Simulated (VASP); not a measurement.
Runs of VASP 6.6.1 on Nd4S. The structure is that of space group Im-3m (No. 229), or close to it. The cells are those of the table. The cell was generated, and may not be a known phase.

```tsv
task	cell	k mesh	gap on the mesh (eV)	pressure (GPa)	relaxed volume (Å³/atom)
single point	a = 5.552 Å, angles 109.5°, 5 atoms	4 × 4 × 4	none	11.6	-
single point	a = 5.884 Å, angles 109.5°, 5 atoms	8 × 8 × 8	none	0.0	-
relaxation of cell and atoms	relaxed from a = 5.873 Å, angles 109.5°, 5 atoms	8 × 8 × 8	none	0.0	31.39
relaxation of cell and atoms	relaxed from a = 5.552 Å, angles 109.5°, 5 atoms	4 × 4 × 4	none	0.0	31.45
single point	a = 5.873 Å, angles 109.5°, 5 atoms	4 × 4 × 4	none	(a)	-
```

Alike in all rows: level PBE; potentials or basis VASP PAW PBE potentials, release 64 (Nd_3, S), 4f in core; no spin polarisation; smearing gaussian 0.1 eV.

Question: Fill in the values left out.

Answer: (a) 0.4.

Caveats: spin-orbit coupling is left out, which moves the levels of the heavy elements; the 4f electrons are frozen in the core, so they carry no moment and show no levels; the run has no spin polarisation; the cell stands under pressure (at least some runs); the volume moved by over 15 % at a fixed basis, so the end points are rough (at least some runs).

A k mesh can miss the band edges, and the runs leave out spin-orbit coupling on Nd.

A gap of «none» marks levels without a gap at the run's occupations.

Wall times with 5 atoms in the input: PBE single point (3 runs), 22 s to 1.7 min each; PBE cell relaxation (2 runs), 75 s to 3.8 min each. They ran on one MPI rank of Intel Xeon 6975P-C (Granite Rapids). Launch command: `mpirun -np 1 vasp_std > vasp.out`. Each time covers all that its run computed. The hosts were shared with other jobs.
